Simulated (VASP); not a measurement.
# AlC3 (Pm-3m) in VASP: notebook

Runs on AlC3. Level: r2SCAN. Tasks: relaxation of cell and atoms, single point.

Everything below comes from runs of VASP 6.6.1. Logs are shortened: lines on timing, memory, paths and dates and some standing lists are left out, and cuts for length are marked.

### Step 1. The cell of the first run

Symmetry: Pm-3m, No. 221, cubic system. The conventional cell has a = 3.210 Å, b = 3.210 Å, c = 3.210 Å, α = 90.00°, β = 90.00°, γ = 90.00°. Al (site symmetry m-3m) has 12 C at 2.27 Å within 3.0 Å. C (site symmetry 4/mmm) has 4 Al at 2.27 Å and 8 C at 2.27 Å within 3.0 Å.

### Step 2. Relaxation of cell and atoms, r2SCAN

Input file POSCAR:

```
AlC3
1.0
    3.2100000000      0.0000000000      0.0000000000
    0.0000000000      3.2100000000      0.0000000000
    0.0000000000      0.0000000000      3.2100000000
Al C
1 3
Direct
    0.0000000000      0.0000000000      0.0000000000
    0.0000000000      0.5000000000      0.5000000000
    0.5000000000      0.0000000000      0.5000000000
    0.5000000000      0.5000000000      0.0000000000
```

Input file INCAR.step1:

```
SYSTEM = AlC3
PREC     = Accurate       ! precision mode
ENCUT    = 660            ! plane-wave cutoff, eV
ISMEAR   = -1             ! smearing method
SIGMA    = 0.05           ! smearing width, eV
LREAL    = .FALSE.        ! projectors in reciprocal space
LASPH    = .TRUE.         ! aspherical terms in the spheres
NELM     = 120            ! most SCF steps
GGA      = PE             ! functional
ALGO     = Normal         ! electronic algorithm
EDIFF    = 1E-5           ! SCF threshold, eV
LWAVE    = .TRUE.         ! write WAVECAR
LCHARG   = .FALSE.        ! write CHGCAR
GGA_COMPAT= .FALSE.      
IBRION   = 2              ! ionic algorithm
ISIF     = 3              ! what is computed and relaxed
EDIFFG   = -0.005         ! ionic threshold
NELMIN   = 4            
NSW      = 100            ! ionic steps
```

Input file INCAR.step2:

```
SYSTEM = AlC3
PREC     = Accurate       ! precision mode
ENCUT    = 660            ! plane-wave cutoff, eV
EDIFF    = 1E-7           ! SCF threshold, eV
ISMEAR   = -1             ! smearing method
SIGMA    = 0.05           ! smearing width, eV
LREAL    = .FALSE.        ! projectors in reciprocal space
LASPH    = .TRUE.         ! aspherical terms in the spheres
NELM     = 120            ! most SCF steps
ALGO     = Normal         ! electronic algorithm
ISIF     = 3              ! what is computed and relaxed
LWAVE    = .FALSE.        ! write WAVECAR
LCHARG   = .FALSE.        ! write CHGCAR
METAGGA  = R2SCAN         ! meta-GGA
LMIXTAU  = .TRUE.       
IBRION   = 2              ! ionic algorithm
NSW      = 60             ! ionic steps
EDIFFG   = -0.03          ! ionic threshold
ISTART   = 1            
GGA_COMPAT= .FALSE.      
NELMIN   = 4
```

Input file KPOINTS:

```
regular mesh
0
G
  7 7 7
  0 0 0
```

Potentials or basis: VASP PAW PBE potentials, release 64 (Al, C).

Started as:

```bash
$ cat potpaw_PBE.64/Al/POTCAR potpaw_PBE.64/C/POTCAR > POTCAR
$ cp INCAR.step1 INCAR
$ mpirun -np 1 vasp_std > vasp.out
$ cp INCAR.step2 INCAR
$ mpirun -np 1 vasp_std > vasp.out
```

OUTCAR:

```text
SYSTEM = AlC3
   PREC = Accurate
   ENCUT = 660
   EDIFF = 1E-7
   ISMEAR = -1
   LREAL = .FALSE.
   LASPH = .TRUE.
   NELM = 120
   ISIF = 3
   METAGGA = R2SCAN
   IBRION = 2
   NSW = 60
   EDIFFG = -0.03
   ISTART = 1
   NELMIN = 4

 ion  position               nearest neighbor table
   1  0.000  0.000  0.000-   2 2.27   3 2.27   4 2.27   2 2.27   3 2.27   2 2.27   4 2.27   2 2.27
                             3 2.27   4 2.27   3 2.27   4 2.27
   2  0.000  0.500  0.500-   1 2.27   1 2.27   1 2.27   1 2.27
   3  0.500  0.000  0.500-   1 2.27   1 2.27   1 2.27   1 2.27
   4  0.500  0.500  0.000-   1 2.27   1 2.27   1 2.27   1 2.27

  LATTYP: Found a simple cubic cell.
 ALAT       =     3.2100000000

  Lattice vectors:

 A1 = (   3.2100000000,   0.0000000000,   0.0000000000)
 A2 = (   0.0000000000,   3.2100000000,   0.0000000000)
 A3 = (   0.0000000000,   0.0000000000,   3.2100000000)

Analysis of symmetry for initial positions (statically):
=====================================================================
 Subroutine PRICEL returns:
 Original cell was already a primitive cell.

 Routine SETGRP: Setting up the symmetry group for a
 simple cubic supercell.

 Subroutine GETGRP returns: Found 48 space group operations
 (whereof 48 operations were pure point group operations)
 out of a pool of 48 trial point group operations.

The static configuration has the point symmetry O_h .

Analysis of symmetry for dynamics (positions and initial velocities):
=====================================================================
 Subroutine PRICEL returns:
 Original cell was already a primitive cell.

 Routine SETGRP: Setting up the symmetry group for a
 simple cubic supercell.

 Subroutine GETGRP returns: Found 48 space group operations
 (whereof 48 operations were pure point group operations)
 out of a pool of 48 trial point group operations.

The dynamic configuration has the point symmetry O_h .

 Subroutine INISYM returns: Found 48 space group operations
 (whereof 48 operations are pure point group operations),
 and found     1 'primitive' translations

----------------------------------------------------------------------------------------

                                     Primitive cell

  volume of cell :      33.0762

  direct lattice vectors                    reciprocal lattice vectors
     3.210000000  0.000000000  0.000000000     0.311526480  0.000000000  0.000000000
     0.000000000  3.210000000  0.000000000     0.000000000  0.311526480  0.000000000
     0.000000000  0.000000000  3.210000000     0.000000000  0.000000000  0.311526480

  length of vectors
     3.210000000  3.210000000  3.210000000     0.311526480  0.311526480  0.311526480

  position of ions in fractional coordinates (direct lattice)
     0.000000000  0.000000000  0.000000000
     0.000000000  0.500000000  0.500000000
     0.500000000  0.000000000  0.500000000
     0.500000000  0.500000000  0.000000000

  ion indices of the primitive-cell ions
   primitive index   ion index
                 1           1
                 2           2
                 3           3
                 4           4

----------------------------------------------------------------------------------------

 KPOINTS: regular mesh

Automatic generation of k-mesh.
 Grid dimensions read from file:
 generate k-points for:    7    7    7

 Generating k-lattice:

  Cartesian coordinates                     Fractional coordinates (reciprocal lattice)
     0.044503783  0.000000000  0.000000000     0.142857143  0.000000000  0.000000000
     0.000000000  0.044503783  0.000000000     0.000000000  0.142857143  0.000000000
     0.000000000  0.000000000  0.044503783     0.000000000  0.000000000  0.142857143

  Length of vectors
     0.044503783  0.044503783  0.044503783

  Shift w.r.t. Gamma in fractional coordinates (k-lattice)
     0.000000000  0.000000000  0.000000000

 Subroutine IBZKPT returns following result:
 ===========================================

 Found     20 irreducible k-points:

 Following reciprocal coordinates:
            Coordinates               Weight
  0.000000  0.000000  0.000000      1.000000
  0.142857  0.000000  0.000000      6.000000
  0.285714  0.000000  0.000000      6.000000
  0.428571  0.000000  0.000000      6.000000
  0.142857  0.142857  0.000000     12.000000
  0.285714  0.142857  0.000000     24.000000
[... 12 lines left out ...]
  0.428571  0.428571  0.285714     24.000000
  0.428571  0.428571  0.428571      8.000000
   k-points           NKPTS =     20   k-points in BZ     NKDIM =     20   number of bands    NBANDS=     11
   number of dos      NEDOS =    301   number of ions     NIONS =      4
   total plane-waves  NPLWV =  21952
   dimension x,y,z NGX =    28 NGY =   28 NGZ =   28
   dimension x,y,z NGXF=    56 NGYF=   56 NGZF=   56
   ions per type =               1   3
   NGX,Y,Z   is equivalent  to a cutoff of  14.50, 14.50, 14.50 a.u.
   NGXF,Y,Z  is equivalent  to a cutoff of  29.00, 29.00, 29.00 a.u.
 SYSTEM =  AlC3
   PREC   = accura    normal or accurate (medium, high low for compatibility)
   ISTART =      1    job   : 0-new  1-cont  2-samecut
   ICHARG =      0    charge: 1-file 2-atom 10-const
   ISPIN  =      1    spin polarized calculation?
   LNONCOLLINEAR =      F non collinear calculations
   LSORBIT =      F    spin-orbit coupling
   LASPH  =      T    aspherical Exc in radial PAW
   ENCUT  =  660.0 eV  48.51 Ry    6.96 a.u.   6.72  6.72  6.72*2*pi/ulx,y,z
   NELM   =    120;   NELMIN=  4; NELMDL=  0     # of ELM steps
   EDIFF  = 0.1E-06   stopping-criterion for ELM
   LREAL  =      F    real-space projection
   EDIFFG = -.3E-01   stopping-criterion for IOM
   NSW    =     60    number of steps for IOM
   IBRION =      2    ionic relax: 0-MD 1-quasi-New 2-CG
   NFREE  =      1    steps in history (QN), initial steepest desc. (CG)
   ISIF   =      3    stress and relaxation
   ISYM   =      2    0-nonsym 1-usesym 2-fastsym
   POTIM  = 0.5000    time-step for ionic-motion
   TEBEG  =    0.0;   TEEND  =   0.0 temperature during run
   PSTRESS=    0.0 pullay stress
   NELECT =      15.0000    total number of electrons
   NUPDOWN=      -1.0000    fix difference up-down
   EMIN   =  10.00;   EMAX   =-10.00  energy-range for DOS
   EFERMI =   0.00;   METHOD = LEGACY
   ISMEAR =    -1;   SIGMA  =   0.05  broadening in eV -4-tet -1-fermi 0-gaus
   EFERMI_NEDOS =   21; number of points for ismear=-14 and -15
   IALGO  =     38    algorithm
   IMIX   =      4    mixing-type and parameters
     AMIX     =   0.40;   BMIX     =  1.00
     AMIX_MAG =   1.60;   BMIX_MAG =  1.00
  volume/ion in A,a.u.               =       8.27        55.80
  Fermi-wavevector in a.u.,A,eV,Ry     =   1.257767  2.376835 21.524117  1.581978
  Thomas-Fermi vector in A             =   2.391410
   LORBIT       =      0    0 simple, 1 ext, 2 COOP (PROOUT), +10 PAW based schemes
   METAGGA = R2SCAN    functional components
   LHFCALC =     F    Hartree Fock is set to
   AEXX    =    0.0000 exact exchange contribution
   IVDW    =     0    specifies the selected vdW correction
   LEPSILON=     F    determine dielectric tensor
   LRPA    =     F    only Hartree local field effects (RPA)
 conjugate gradient relaxation of ions
 non-spin polarized calculation
  energy-cutoff  :      660.00
  volume of cell :       33.08
 maximum number of plane-waves:      1309
 NGX is ok and might be reduce to    28

--------------------------------------- Ionic step        1  -------------------------------------------

 number of electron      15.0000000 magnetization

 Free energy of the ion-electron system (eV)
  ---------------------------------------------------
  ext. energy  EPLUGINS =         0.00000000
  ---------------------------------------------------
  free energy    TOTEN  =       -25.41344333 eV

  energy without entropy =      -25.40417875  energy(sigma->0) =      -25.40881104

------------------------ aborting loop because EDIFF is reached ----------------------------------------

  FORCE on cell =-STRESS in cart. coord.  units (eV):
  Direction    XX          YY          ZZ          XY          YZ          ZX
  --------------------------------------------------------------------------------------
  -------------------------------------------------------------------------------------
  Total       -0.6718631     -0.6718631     -0.6718631      0.0000000     -0.0000000      0.0000000
  in kB      -32.5444003    -32.5444003    -32.5444003      0.0000000     -0.0000000      0.0000000
  external PRESSURE =     -32.5444003 kB  Pullay stress =       0.0000000 kB
[... 61 lines left out ...]
  energy  without entropy=      -25.4090837441  energy(sigma->0) =      -25.41399381

--------------------------------------- Ionic step        3  -------------------------------------------

 number of electron      15.0000000 magnetization

 Free energy of the ion-electron system (eV)
  ---------------------------------------------------
  ext. energy  EPLUGINS =         0.00000000
  ---------------------------------------------------
  free energy    TOTEN  =       -25.41961659 eV

  energy without entropy =      -25.40999396  energy(sigma->0) =      -25.41480528

 E-fermi :   9.3854     XC(G=0): -13.2159

 val. band max:        9.3434419229   @ k =   0.4286   0.4286   0.0000
 cond. band min:       9.4354741348   @ k =   0.4286   0.4286   0.4286
 fundamental gap:      0.0920322119
 Fermi energy:         9.3853796516

 k-point     1 :       0.0000    0.0000    0.0000
  band No.  band energies     occupation
      1      -9.2586      2.00000
      2       2.3056      2.00000
      3       2.3056      2.00000
      4       3.0640      2.00000
      5       3.0640      2.00000
      6       3.0640      2.00000
      7      10.9442      0.00000
      8      10.9442      0.00000
      9      10.9442      0.00000
     10      12.1177      0.00000
     11      14.3378      0.00000
[... 295 lines left out ...]
  FREE ENERGIE OF THE ION-ELECTRON SYSTEM (eV)
  ---------------------------------------------------
  free  energy   TOTEN  =       -25.4196165948 eV

  energy  without entropy=      -25.4099939647  energy(sigma->0) =      -25.41480528

 reached required accuracy - stopping structural energy minimisation
```

It took 2 min on 1 thread of Intel Xeon (Emerald Rapids), shared host; peak memory 0.17 GiB.

Results:

```yaml
Free_energy: -25.4196 eV
Relaxed_volume: 8.12 Å³/atom
Relaxed_cell: a = 3.191 Å, b = 3.191 Å, c = 3.191 Å, α = 90.00°, β = 90.00°, γ = 90.00°
Space_group_after_relaxing_to_0.1_Å: Pm-3m (No. 221)
Energy_gained_by_relaxing: 1.5 meV/atom
Ionic_steps: 3
Pressure_after_relaxing: 0.0 GPa
Band_gap_on_the_k_mesh: zero (an odd number of electrons rules out a gap without spin polarisation)
```

The path:
| step | energy change (eV) | largest force (eV/Å) | pressure (GPa) | volume (Å³) |
| --- | --- | --- | --- | --- |
| 1 | 0.0000 | 0.0000 | -3.25 | 33.08 |
| 2 | -0.0055 | 0.0000 | 1.16 | 32.28 |
| 3 | -0.0062 | 0.0000 | 0.01 | 32.48 |

Final structure:
```xyz
4
Lattice="3.1905 0.0000 0.0000 0.0000 3.1905 0.0000 0.0000 0.0000 3.1905" Properties=species:S:1:pos:R:3 pbc="T T T"
Al    0.0000    0.0000    0.0000
C     0.0000    1.5953    1.5953
C     1.5953    0.0000    1.5953
C     1.5953    1.5953    0.0000
```

Levels at points of the mesh, in eV from the Fermi level:
| k point | band 5 | band 6 | band 7 | band 8 | band 9 | band 10 |
| --- | --- | --- | --- | --- | --- | --- |
| (0.00, 0.00, 0.00) | -6.32 | -6.32 | 1.56 | 1.56 | 1.56 | 2.73 |

Caveat: the PAW data sets were made with another functional, which shifts forces and pressure a little; an odd number of electrons without spin polarisation forces a metal; a magnetic or distorted state may lie lower.

### Step 3. Single point, r2SCAN

This run uses another cell than the first one, of 8.14 Å³/atom.

Input file POSCAR:

```
AlC3
1.0
    3.1938265677      0.0000000000      0.0000000000
    0.0000000000      3.1938265677      0.0000000000
    0.0000000000      0.0000000000      3.1938265677
Al C
1 3
Direct
    0.0000000000      0.0000000000      0.0000000000
    0.0000000000      0.5000000000      0.5000000000
    0.5000000000      0.0000000000      0.5000000000
    0.5000000000      0.5000000000      0.0000000000
```

Input file INCAR.step1:

```
SYSTEM = AlC3
PREC = Accurate
ENCUT = 660
ISMEAR = -1
SIGMA = 0.05
LREAL = .FALSE.
LASPH = .TRUE.
NELM = 120
NBANDS = 16
GGA = PE
ALGO = Normal
EDIFF = 1E-5
LWAVE = .TRUE.
LCHARG = .FALSE.
GGA_COMPAT = .FALSE.
```

Input file INCAR.step2:

```
SYSTEM = AlC3
PREC = Accurate
ENCUT = 660
EDIFF = 1E-6
ISMEAR = -1
SIGMA = 0.05
LREAL = .FALSE.
LASPH = .TRUE.
NELM = 120
ALGO = Normal
ISIF = 2
LWAVE = .FALSE.
LCHARG = .FALSE.
METAGGA = R2SCAN
LMIXTAU = .TRUE.
NBANDS = 16
ISTART = 1
GGA_COMPAT = .FALSE.
```

KPOINTS is that of step 2.

Potentials or basis: VASP PAW PBE potentials, release 64 (Al, C).

Started as:

```bash
$ cat potpaw_PBE.64/Al/POTCAR potpaw_PBE.64/C/POTCAR > POTCAR
$ cp INCAR.step1 INCAR
$ mpirun -np 1 vasp_std > vasp.out
$ cp INCAR.step2 INCAR
$ mpirun -np 1 vasp_std > vasp.out
```

Wall time 78 s (1 thread of Intel Xeon 8481C, shared host); peak memory 0.16 GiB.

The run converged. Its results:

```yaml
Free_energy: -25.4184 eV
Pressure: -0.6 GPa
Band_gap_on_the_k_mesh: zero (an odd number of electrons rules out a gap without spin polarisation)
```

Levels at points of the mesh, in eV from the Fermi level:
```csv
k point,band 5,band 6,band 7,band 8,band 9,band 10
"(0.00, 0.00, 0.00)",-6.30,-6.30,1.56,1.56,1.56,2.72
```

Caveat: the PAW data sets were made with another functional, which shifts forces and pressure a little; an odd number of electrons without spin polarisation forces a metal; a magnetic or distorted state may lie lower.

The gap in the log of VASP goes by the Fermi energy; the results here count the filled bands.